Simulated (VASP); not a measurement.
# AlSi10O24 (a cell with a defect) in VASP: further runs, part 2 of 2

VASP 6.6.1.

### Step 3. Single point, PBE, collinear spin

INCAR reads:

```
SYSTEM = AlSi10O24
PREC = Accurate
ENCUT = 520
EDIFF = 1E-6
ISMEAR = -1
SIGMA = 0.01
LREAL = Auto
LASPH = .True.
NELM = 200
ALGO = Normal
ISIF = 2
LWAVE = .False.
LCHARG = .True.
ISPIN = 2
MAGMOM = 0 0 0 0 0 0 0 0 0 0 0 0.07 0 0 0 0 0.66 0.08 0 0 0 0 0.03 0 0 0 0 0 0 0 0 0 0 0 0.01
LORBIT = 11
NUPDOWN = 1.0
GGA = PE
LELF = .True.
LVHAR = .True.
NELECT = 191.0
NBANDS = 120
GGA_COMPAT = .False.
```

KPOINTS reads:

```
Automatic mesh
0
Gamma
  1 1 1
  0.25 0.25 0.25
```

POSCAR reads:

```
AlSi10O24
1.0
   -2.5104095100      4.3481568300      5.5092742100
    5.0208190300      0.0000000000      5.5092742100
    5.0208190300      8.6963136500      0.0000000000
Si Al O
10 1 24
Direct
    0.4089772493      0.9420453566      0.0284447859
   -0.0037441137     -0.0041954076      0.2700517815
    0.5122637298      0.5021305056     -0.0034744648
    0.0827546577      0.5489441592      0.4603810225
    0.6018921062      0.0750246450      0.2023826185
    0.4072305073      0.8965444958      0.5414860915
    0.9337438288      0.4194522031      0.8008434003
    0.0116190710     -0.0068242471      0.7565323333
    0.0951704531      0.5724053218      0.9866137871
    0.6051104490      0.0675935876      0.6914710198
    0.7612272361      0.3876048530      0.4055400640
   -0.1055897404      0.4834518544      0.4652860871
    0.5627589305      0.9797981607      0.0923638389
    0.0471036687      0.7927873629      0.3887273386
    0.5690128659      0.3097215763      0.1240517378
    0.1903105651      0.0160084448      0.1250791842
    0.6270645581      0.5445137214      0.2806601805
    0.2912738727      0.4330787095      0.3935074859
    0.8319563237      0.9912273874      0.1961044067
    0.4513921735      0.7120532742      0.0353803980
    0.9208453091      0.1749431323      0.3417189512
    0.4663274426      0.0247918768      0.3659708324
    0.9935417259      0.5668785169      0.1500006568
    0.0258115206      0.4390190365      0.9186693100
    0.5539153595      0.9270250854      0.6233345949
    0.0815402920      0.7997498407      0.8781298984
    0.6157009849      0.2743079007      0.5817258623
    0.1839003533      0.0297962163      0.6084488940
    0.6976248955      0.5116848513      0.8520886946
    0.3356803482      0.4776692563      0.9507025084
    0.8176911514      0.9613252174      0.7343884883
    0.4111560093      0.6794849301      0.5692455895
    0.9536184926      0.1857094408      0.8210559699
    0.4420011090      0.0658746825      0.8554323313
    1.0358753715      0.5340521127      0.6422430990
```

Potentials or basis: VASP PAW PBE potentials, release 64 (Si, Al, O).

Started as:

```sh
$ cat potpaw_PBE.64/Si/POTCAR potpaw_PBE.64/Al/POTCAR potpaw_PBE.64/O/POTCAR > POTCAR
$ mpirun -np 1 vasp_std > vasp.out
```

OUTCAR:

```text
SYSTEM = AlSi10O24
   PREC = Accurate
   ENCUT = 520
   EDIFF = 1E-6
   ISMEAR = -1
   LREAL = Auto
   LASPH = .True.
   NELM = 200
   ISIF = 2
   ISPIN = 2
   LORBIT = 11
   NUPDOWN = 1.0
   GGA = PE
   NELECT = 191.0

 ion  position               nearest neighbor table
   1  0.409  0.942  0.028-  16 1.62  13 1.62  20 1.62  34 1.65   5 3.14  10 3.14
   2  0.996  0.996  0.270-  21 1.58  14 1.61  19 1.65  16 1.68   5 3.07
   3  0.512  0.502  0.997-  30 1.61  15 1.62  20 1.63  29 1.63   9 3.01   7 3.09
   4  0.083  0.549  0.460-  18 1.56  12 1.61  14 1.68  35 1.71   7 3.12
   5  0.602  0.075  0.202-  22 1.60  19 1.61  15 1.63  13 1.64   2 3.07   1 3.14
   6  0.407  0.897  0.541-  32 1.54  25 1.68  22 1.68  28 1.69   8 3.05
   7  0.934  0.419  0.801-  35 1.59  24 1.62  29 1.64  33 1.65   3 3.09   4 3.12
   8  0.012  0.993  0.757-  28 1.61  26 1.61  31 1.63  33 1.65   6 3.05
   9  0.095  0.572  0.987-  23 1.55  24 1.66  30 1.66  26 1.67   3 3.01
  10  0.605  0.068  0.691-  27 1.57  25 1.62  31 1.66  34 1.68   1 3.14  11 3.19
  11  0.761  0.388  0.406-  12 1.73  17 1.75  21 1.82  27 1.82  10 3.19
[... 556 lines left out ...]
 -----------------------------------------------------------------------------------
    total drift:                                0.002434      0.011658     -0.016278

  FREE ENERGIE OF THE ION-ELECTRON SYSTEM (eV)
  ---------------------------------------------------
  free  energy   TOTEN  =      -253.8126124651 eV

  energy  without entropy=     -253.8126124650  energy(sigma->0) =     -253.81261247

 total charge

# of ion       s       p       d       tot
------------------------------------------
    1        0.640   0.989   0.000   1.629
    2        0.648   1.003   0.000   1.651
    3        0.647   1.003   0.000   1.650
    4        0.666   1.004   0.000   1.670
    5        0.644   1.000   0.000   1.644
    6        0.668   0.998   0.000   1.666
[... 27 lines left out ...]
   34        1.546   3.669   0.000   5.215
   35        1.554   3.678   0.000   5.231
--------------------------------------------------
tot         44.183  98.066   0.000 142.250

 magnetization (x)

# of ion       s       p       d       tot
------------------------------------------
    1        0.000  -0.000   0.000  -0.000
    2       -0.000  -0.000   0.000  -0.000
    3       -0.000   0.000   0.000  -0.000
    4        0.000   0.002   0.000   0.002
    5       -0.000  -0.000   0.000  -0.000
    6       -0.000   0.000   0.000   0.000
[... 27 lines left out ...]
   34       -0.000  -0.000   0.000  -0.000
   35       -0.000   0.000   0.000   0.000
--------------------------------------------------
tot          0.017   0.794   0.000   0.811
```

OSZICAR:

```text
N       E                     dE             d eps       ncg     rms          rms(c)
DAV:   1     0.125857257840E+04    0.12586E+04   -0.99818E+04   496   0.146E+03
DAV:   2    -0.192815578075E+03   -0.14514E+04   -0.14141E+04   592   0.336E+02
[... 11 lines left out ...]
DAV:  14    -0.253812597918E+03   -0.42952E-05   -0.18670E-03   592   0.159E-01    0.607E-02
DAV:  15    -0.253812607258E+03   -0.93399E-05   -0.28636E-04   568   0.658E-02    0.440E-02
DAV:  16    -0.253812607749E+03   -0.49122E-06   -0.66469E-05   584   0.339E-02    0.234E-02
DAV:  17    -0.253812610567E+03   -0.28181E-05   -0.26623E-05   624   0.211E-02    0.960E-03
DAV:  18    -0.253812611983E+03   -0.14156E-05   -0.80782E-06   576   0.104E-02    0.554E-03
DAV:  19    -0.253812612465E+03   -0.48230E-06   -0.12465E-06   352   0.343E-03
   1 F= -.25381261E+03 E0= -.25381261E+03  d E =-.111443E-10  mag=     1.0000
```

Wall time 4.8 min (1 thread of Oxide Virtual Turin-like, shared host); peak memory 0.72 GiB.

What came out:

| Quantity | Value |
| --- | --- |
| Free energy | -253.8126 eV |
| Largest force | 0.160 eV/Å |
| Net moment | 1.00 μB per cell |
| Site moments | Si -0.00, +0.00 (each value once); Al -0.01; O +0.01, -0.00, +0.61, +0.12, +0.00, +0.06 (each value once) μB |
| Valence electrons inside the program's atomic spheres | Si 1.63, 1.65, 1.67, 1.64, 1.66, 1.68 (each value once); Al 0.77; O 5.22, 5.26, 5.24, 4.90, 5.07, 5.25, 5.20, 5.09, 5.23, 5.10, 5.21 (each value once) |

Forces on the atoms (eV/Å):
```
Si  -0.010  0.000 -0.004
Si  -0.068 -0.024  0.019
Si   0.011  0.023  0.032
Si   0.124  0.011  0.007
Si  -0.009 -0.028  0.013
Si   0.080 -0.032  0.132
Si   0.008  0.020 -0.021
Si   0.030  0.010 -0.007
Si  -0.107 -0.090  0.046
Si   0.010  0.033 -0.036
Al   0.007  0.014  0.022
O   -0.010 -0.049 -0.052
O    0.015  0.007  0.008
O   -0.019  0.016 -0.026
O   -0.006 -0.004 -0.016
O    0.025  0.011 -0.034
O    0.002  0.006 -0.001
O   -0.133  0.030  0.051
O    0.009  0.027  0.013
O   -0.008 -0.016 -0.001
O    0.080  0.001  0.024
O    0.004  0.036 -0.031
O    0.105  0.097 -0.066
O    0.026  0.006  0.018
O    0.003 -0.036 -0.013
O   -0.014  0.026 -0.029
O   -0.008 -0.049  0.077
O   -0.022  0.007  0.030
O   -0.011  0.008  0.000
O    0.032 -0.017 -0.032
O    0.008 -0.004 -0.019
O   -0.092  0.028 -0.128
O   -0.005 -0.009  0.004
O   -0.023 -0.003  0.003
O   -0.031 -0.056  0.019
```

Caveat: the k points lie up to 0.92 Å⁻¹ apart, too coarse for converged energies, forces and pressures; the cell carries a net charge on a neutralising background, which shifts energy and pressure; the total moment is fixed, so each spin has its own Fermi level and the state may be an excited one.

### Step 4. Single point, PBE, collinear spin

INCAR reads:

```
ALGO = Normal ; EDIFF = 1E-6
ENCUT = 520 ; GGA = PE
GGA_COMPAT = F ; ISIF = 2
ISMEAR = -1 ; ISPIN = 2
LASPH = T ; LCHARG = T
LELF = T ; LORBIT = 11
LREAL = Auto ; LVHAR = T
LWAVE = F ; MAGMOM = 0 0 0 0 0 0 0 0 0 0 0 0.07 0 0 0 0 0.66 0.08 0 0 0 0 0.03 0 0 0 0 0 0 0 0 0 0 0 0.01
NBANDS = 120 ; NELECT = 191.0
NELM = 200 ; NUPDOWN = 1.0
PREC = Accurate ; SIGMA = 0.01
```

KPOINTS is that of step 3.

POSCAR reads:

```
AlSi10O24
1.0
   -2.5104095100      4.3481568300      5.5092742100
    5.0208190300      0.0000000000      5.5092742100
    5.0208190300      8.6963136500      0.0000000000
Si Al O
10 1 24
Direct
    0.3953989153      0.9309300568      0.0376081773
   -0.0148888178     -0.0184640329      0.2722771981
    0.5199965646      0.5031042623      0.0008669634
    0.0712373996      0.5369084055      0.4682837784
    0.6036613503      0.0703446727      0.1950383628
    0.4167052806      0.9030257262      0.5316340089
    0.9509658095      0.4206112280      0.8009190791
    0.0106532997     -0.0068865603      0.7519672180
    0.1339196235      0.5641922972      0.9709947013
    0.5931100886      0.0617257142      0.7006620923
    0.5709432870      0.4789873898      0.4680000298
   -0.1154740587      0.4646449162      0.4766198051
    0.5559880356      0.9842075830      0.0847432435
    0.0660759598      0.7607697964      0.3619001672
    0.5520471778      0.3072386046      0.1310069231
    0.1803434672      0.0199402650      0.1264934047
    0.6411033707      0.5599858740      0.2790342089
    0.3038726778      0.4302468896      0.4454518428
    0.8326709885      0.9789471339      0.1820650701
    0.4411925722      0.6961563346      0.0625623139
    0.8880407820      0.1324415512      0.3656891341
    0.4642676617      0.0231704105      0.3592446779
    1.0678994791      0.5384605718      0.1378836637
    0.0769408380      0.4203783905      0.9039583306
    0.5580091717      0.9307827612      0.6145237884
    0.0749287693      0.7976596728      0.8738725702
    0.5582934589      0.2867526983      0.6261583589
    0.1884006777      0.0039424440      0.6040876074
    0.7256095284      0.5149805638      0.8778690926
    0.3781383411      0.5027555507      0.9096889220
    0.8111390407      0.9732782211      0.7314982527
    0.4462813002      0.6780422974      0.5495510062
    0.9677044429      0.1915299238      0.8061426484
    0.4305817806      0.0267194725      0.8614413177
    1.0137347939      0.5626710391      0.6434016018
```

Started as:

```sh
$ cat potpaw_PBE.64/Si/POTCAR potpaw_PBE.64/Al/POTCAR potpaw_PBE.64/O/POTCAR > POTCAR
$ mpirun -np 1 vasp_std > vasp.out
```

Run time: 4 min. Hardware: 1 thread of Oxide Virtual Turin-like, shared host; peak memory 0.72 GiB.

The run converged. Its results:

| Property | Result |
| --- | --- |
| Free energy | -253.1098 eV |
| Largest force | 0.163 eV/Å |
| Net moment | 1.00 μB per cell |
| Site moments | Si -0.00, +0.00 (each value once); Al -0.01; O +0.07, -0.00, +0.00, +0.62, +0.08, +0.03, +0.01 (each value once) μB |
| Valence electrons inside the program's atomic spheres | Si 1.66, 1.68, 1.67, 1.63, 1.69 (each value once); Al 0.73; O 5.07, 5.27, 5.26, 5.24, 4.90, 5.08, 5.10, 5.09, 5.25, 5.23, 5.22 (each value once) |

Forces in eV/Å, atoms in the order of the input:
```
Si  -0.015  0.006  0.009
Si  -0.147 -0.051  0.011
Si   0.030  0.051  0.015
Si   0.032 -0.014  0.040
Si   0.017 -0.015 -0.005
Si   0.042 -0.015  0.035
Si   0.008  0.020 -0.048
Si   0.024 -0.008  0.005
Si  -0.072 -0.126  0.041
Si  -0.022  0.040 -0.029
Al   0.037  0.033 -0.078
O    0.015 -0.026 -0.070
O    0.035 -0.008 -0.015
O    0.012  0.013 -0.002
O   -0.027 -0.007  0.010
O    0.025 -0.004 -0.046
O   -0.025 -0.058  0.033
O   -0.060  0.052  0.053
O   -0.017  0.038  0.021
O   -0.011 -0.006  0.016
O    0.149  0.032  0.020
O    0.000  0.002 -0.007
O    0.088  0.128 -0.047
O    0.025  0.021  0.017
O    0.005 -0.017 -0.005
O   -0.035  0.026 -0.038
O    0.001 -0.037  0.049
O   -0.014  0.010  0.008
O   -0.020 -0.005 -0.009
O   -0.001 -0.031 -0.013
O    0.017 -0.011 -0.003
O   -0.052  0.007 -0.025
O   -0.004  0.000  0.011
O   -0.016  0.004  0.010
O   -0.024 -0.043  0.035
```

Caveat: the k points lie up to 0.92 Å⁻¹ apart, too coarse for converged energies, forces and pressures; the cell carries a net charge on a neutralising background, which shifts energy and pressure; the total moment is fixed, so each spin has its own Fermi level and the state may be an excited one.
